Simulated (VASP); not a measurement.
# PtSeO in VASP: a series of runs

The runs below take PtSeO through single point, with r2SCAN, PBE.

All numbers are computed with VASP 6.6.1; they aren't measurements. Logs are shortened: lines on timing, memory, paths and dates and some standing lists are left out, and cuts for length are marked.

## Step 1: The cell of the first run

The cell holds a slab with vacuum, 3 atoms: a = 3.438 Å, b = 3.310 Å, c = 29.296 Å, α = 90.00°, β = 90.00°, γ = 121.29°.

## Step 2: Single point, r2SCAN (uniaxial y strain -5.0%)

POSCAR

```
PtSeO
1.0
    3.4379092311      0.0000000000      0.0000000000
   -1.7189546155      2.8284508935      0.0000000000
    0.0000000000      0.0000000000     29.2963762120
Pt O Se
1 1 1
Direct
    0.0015104757      0.0030209515      0.3116745489
    0.3383923819      0.6767847637      0.3453035312
    0.6600971424      0.3201942848      0.2646376108
```

INCAR.step1

```
SYSTEM = PtSeO
PREC     = Accurate       ! precision mode
ENCUT    = 520            ! plane-wave cutoff, eV
ISMEAR   = 0              ! smearing method
SIGMA    = 0.01           ! smearing width, eV
LREAL    = .False.        ! projectors in reciprocal space
LASPH    = .True.         ! aspherical terms in the spheres
NELM     = 100            ! most SCF steps
LDIPOL   = .True.       
IDIPOL   = 3            
DIPOL    = 0.5 0.5 0.307
NBANDS   = 18             ! bands
GGA      = PE             ! functional
ALGO     = Normal         ! electronic algorithm
EDIFF    = 1E-4           ! SCF threshold, eV
LWAVE    = .True.         ! write WAVECAR
LCHARG   = .False.        ! write CHGCAR
```

INCAR.step2

```
SYSTEM = PtSeO
PREC     = Accurate       ! precision mode
ENCUT    = 520            ! plane-wave cutoff, eV
EDIFF    = 1E-6           ! SCF threshold, eV
ISMEAR   = 0              ! smearing method
SIGMA    = 0.01           ! smearing width, eV
LREAL    = .False.        ! projectors in reciprocal space
LASPH    = .True.         ! aspherical terms in the spheres
NELM     = 100            ! most SCF steps
ALGO     = Normal         ! electronic algorithm
ISIF     = 2              ! what is computed and relaxed
LWAVE    = .False.        ! write WAVECAR
LCHARG   = .False.        ! write CHGCAR
LDIPOL   = .True.       
IDIPOL   = 3            
DIPOL    = 0.5 0.5 0.307
METAGGA  = R2SCAN         ! meta-GGA
LMIXTAU  = .True.       
NBANDS   = 18             ! bands
ISTART   = 1
```

KPOINTS

```
Automatic mesh
0
Gamma
  12 12 1
  0 0 0
```

Potentials or basis: VASP PAW PBE potentials, release 64 (Pt, O, Se).

Command:

```
cat potpaw_PBE.64/Pt/POTCAR potpaw_PBE.64/O/POTCAR potpaw_PBE.64/Se/POTCAR > POTCAR
cp INCAR.step1 INCAR
mpirun -np 1 vasp_std > vasp.out
cp INCAR.step2 INCAR
mpirun -np 1 vasp_std > vasp.out
```

OUTCAR:

```text
SYSTEM = PtSeO
   PREC = Accurate
   ENCUT = 520
   EDIFF = 1E-6
   ISMEAR = 0
   LREAL = .False.
   LASPH = .True.
   NELM = 100
   ISIF = 2
   METAGGA = R2SCAN
   ISTART = 1

 ion  position               nearest neighbor table
   1  0.002  0.003  0.312-   2 2.15   2 2.19   2 2.19   3 2.37   3 2.38   3 2.38
   2  0.338  0.677  0.345-   1 2.15   1 2.19   1 2.19
   3  0.660  0.320  0.265-   1 2.37   1 2.38   1 2.38

  Warning from LATTYP: Monoclinic adjustment (A1->A3, A2->A1, A3->A2)!
  LATTYP: Found a base centered orthorhombic cell.
 ALAT       =     3.4379092311
 B/A-ratio  =     1.6454482672
 C/A-ratio  =     8.5215676862

  Lattice vectors:

 A1 = (   1.7189546155,  -2.8284508935,   0.0000000000)
 A2 = (   1.7189546156,   2.8284508935,   0.0000000000)
 A3 = (   0.0000000000,   0.0000000000,  29.2963762120)

Analysis of symmetry for initial positions (statically):
=====================================================================
 Subroutine PRICEL returns:
 Original cell was already a primitive cell.

 Routine SETGRP: Setting up the symmetry group for a
 base centered orthorhombic supercell.

 Subroutine GETGRP returns: Found  2 space group operations
 (whereof  2 operations were pure point group operations)
 out of a pool of  8 trial point group operations.

The static configuration has the point symmetry C_1h.

Analysis of symmetry for dynamics (positions and initial velocities):
=====================================================================
 Subroutine PRICEL returns:
 Original cell was already a primitive cell.

 Routine SETGRP: Setting up the symmetry group for a
 base centered orthorhombic supercell.

 Subroutine GETGRP returns: Found  2 space group operations
 (whereof  2 operations were pure point group operations)
 out of a pool of  8 trial point group operations.

The dynamic configuration has the point symmetry C_1h.

 Subroutine INISYM returns: Found  2 space group operations
 (whereof  2 operations are pure point group operations),
 and found     1 'primitive' translations

----------------------------------------------------------------------------------------

                                     Primitive cell

  volume of cell :     284.8767

  direct lattice vectors                    reciprocal lattice vectors
     3.437909231  0.000000000  0.000000000     0.290874463  0.176775210  0.000000000
    -1.718954615  2.828450893  0.000000000     0.000000000  0.353550420  0.000000000
     0.000000000  0.000000000 29.296376212     0.000000000  0.000000000  0.034133914

  length of vectors
[... 84 lines left out ...]
   EDIFF  = 0.1E-05   stopping-criterion for ELM
   LREAL  =      F    real-space projection
[... 7 lines left out ...]
   TEBEG  =    0.0;   TEEND  =   0.0 temperature during run
   PSTRESS=    0.0 pullay stress
   NELECT =      22.0000    total number of electrons
   NUPDOWN=      -1.0000    fix difference up-down
   EMIN   =  10.00;   EMAX   =-10.00  energy-range for DOS
   EFERMI =   0.00;   METHOD = LEGACY
   ISMEAR =     0;   SIGMA  =   0.01  broadening in eV -4-tet -1-fermi 0-gaus
   EFERMI_NEDOS =   21; number of points for ismear=-14 and -15
   IALGO  =     38    algorithm
   IMIX   =      4    mixing-type and parameters
     AMIX     =   0.40;   BMIX     =  1.00
     AMIX_MAG =   1.60;   BMIX_MAG =  1.00
  volume/ion in A,a.u.               =      94.96       640.81
  Fermi-wavevector in a.u.,A,eV,Ry     =   0.697156  1.317434  6.612795  0.486027
  Thomas-Fermi vector in A             =   1.780406
   LORBIT       =      0    0 simple, 1 ext, 2 COOP (PROOUT), +10 PAW based schemes
   METAGGA = R2SCAN    functional components
   LHFCALC =     F    Hartree Fock is set to
   AEXX    =    0.0000 exact exchange contribution
   IVDW    =     0    specifies the selected vdW correction
   LEPSILON=     F    determine dielectric tensor
   LRPA    =     F    only Hartree local field effects (RPA)
 non-spin polarized calculation
 Gauss-broadening in eV      SIGMA  =   0.01
  energy-cutoff  :      520.00
  volume of cell :      284.88
 maximum number of plane-waves:      7762
 NGX is ok and might be reduce to    28
   NGX = 13   NGY = 13   NGZ =109

 number of electron      21.9999998 magnetization

 dipolmoment           0.000000      0.000000      0.162802 electrons x Angstroem

 Free energy of the ion-electron system (eV)
  ---------------------------------------------------
  ext. energy  EPLUGINS =         0.00000000
  ---------------------------------------------------
  free energy    TOTEN  =       -72.45405994 eV

  energy without entropy =      -72.45405994  energy(sigma->0) =      -72.45405994

 E-fermi :  -4.4643     XC(G=0):  -2.1922

 val. band max:       -4.5415375520   @ k =   0.0833   0.1667   0.0000
 cond. band min:      -3.6734504990   @ k =   0.3333   0.3333   0.0000
 fundamental gap:      0.8680870530
 Fermi energy:        -4.4643437387

 k-point     1 :       0.0000    0.0000    0.0000
  band No.  band energies     occupation
      1     -23.0515      2.00000
      2     -19.6334      2.00000
      3     -10.7484      2.00000
      4     -10.7149      2.00000
      5     -10.4913      2.00000
      6      -7.8591      2.00000
[... 481 lines left out ...]
      5      -9.5945      2.00000
      6      -8.7192      2.00000
[... 10 lines left out ...]
     17       5.2576      0.00000
     18       5.4885      0.00000

 [... further k-points ...]

------------------------ aborting loop because EDIFF is reached ----------------------------------------

 vacuum level on the upper side and lower side of the slab       (xc-potential included)         1.488        -1.487

  FORCE on cell =-STRESS in cart. coord.  units (eV):
  Direction    XX          YY          ZZ          XY          YZ          ZX
  --------------------------------------------------------------------------------------
  -------------------------------------------------------------------------------------
  Total        0.9539206      2.7979684      0.0976788      0.0000000      0.0161202      0.0000000
  in kB        5.3649521     15.7360757      0.5493563      0.0000000      0.0906618      0.0000000
  external PRESSURE =       7.2167947 kB  Pullay stress =       0.0000000 kB

 VOLUME and BASIS-vectors are now :
 -----------------------------------------------------------------------------
  energy-cutoff  :      520.00
  volume of cell :      284.88
      direct lattice vectors                 reciprocal lattice vectors
     3.437909231  0.000000000  0.000000000     0.290874463  0.176775210  0.000000000
    -1.718954615  2.828450893  0.000000000     0.000000000  0.353550420  0.000000000
     0.000000000  0.000000000 29.296376212     0.000000000  0.000000000  0.034133914

 POSITION                                       TOTAL-FORCE (eV/Angst)
 -----------------------------------------------------------------------------------
     -0.00000      0.00854      9.13093        -0.000000     -0.010242     -0.006119
      0.00000      1.91425     10.11614         0.000000      0.012793      0.057134
      1.71895      0.90565      7.75292        -0.000000     -0.002551     -0.051016
 -----------------------------------------------------------------------------------
    total drift:                               -0.000001      0.000254      0.003698

  FREE ENERGIE OF THE ION-ELECTRON SYSTEM (eV)
  ---------------------------------------------------
  free  energy   TOTEN  =       -72.4540599445 eV

  energy  without entropy=      -72.4540599445  energy(sigma->0) =      -72.45405994

 vacuum level on the upper side and lower side of the slab         3.452         0.422
```

Wall time 15 min (1 thread of Intel Xeon 6975P-C (Granite Rapids), shared host); peak memory 0.63 GiB.

Results:

| Quantity | Value |
| --- | --- |
| Free energy | -72.4541 eV |
| Largest force | 0.059 eV/Å |
| Band gap on the k mesh | 0.87 eV (least direct gap 1.32 eV) |

Forces in eV/Å, atoms in the order of the input:
```
Pt   0.000 -0.010 -0.006
O    0.000  0.013  0.057
Se   0.000 -0.003 -0.051
```

Caveat: the cell differs from its parent crystal (uniaxial y strain -5.0%); the PAW data sets were made with another functional, which shifts forces and pressure a little; spin-orbit coupling is left out, which moves the levels of the heavy elements.

[end of part 1 of 2]
